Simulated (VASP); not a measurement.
Input of a VASP 6.6.1 run:

INCAR

```
SYSTEM = MgO
  PREC = Accurate
  ENCUT = 520
  EDIFF = 1E-8
  ISMEAR = -1
  SIGMA = 0.05
  LREAL = .False.
  LASPH = .True.
  NELM = 80
  ALGO = Normal
  ISIF = 2
  LWAVE = .False.
  LCHARG = .False.
  GGA = PE
  LEFG = .True.
  NBANDS = 11
```

The input KPOINTS:

```
Automatic mesh
0
Gamma
  16 16 16
  0 0 0
```

File POSCAR:

```
MgO
1.0
    0.0000000000      2.0838691604      2.0838691604
    2.0838691604      0.0000000000      2.0838691604
    2.0838691604      2.0838691604      0.0000000000
Mg O
1 1
Direct
    0.0000000000      0.0000000000      0.0000000000
    0.5000000000      0.5000000000      0.5000000000
```

Potentials or basis: VASP PAW PBE potentials, release 64 (Mg, O).

Run with:

```bash
$ cat potpaw_PBE.64/Mg/POTCAR potpaw_PBE.64/O/POTCAR > POTCAR
$ mpirun -np 1 vasp_std > vasp.out
```

(1) Predict the pressure.

(2) Estimate the band gap on the k mesh.

Answers

(1) 9.7 GPa.

(2) 5.04 eV, direct.

Caveat: without QUAD_EFG the Cq values of the log hold for a quadrupole moment of 1 mb, not for the nuclei.

The VASP run behind this (2 atoms in its input) took 15 s of wall time on one MPI rank of Intel Xeon 6975P-C. The host was shared with other jobs, which can slow a run.
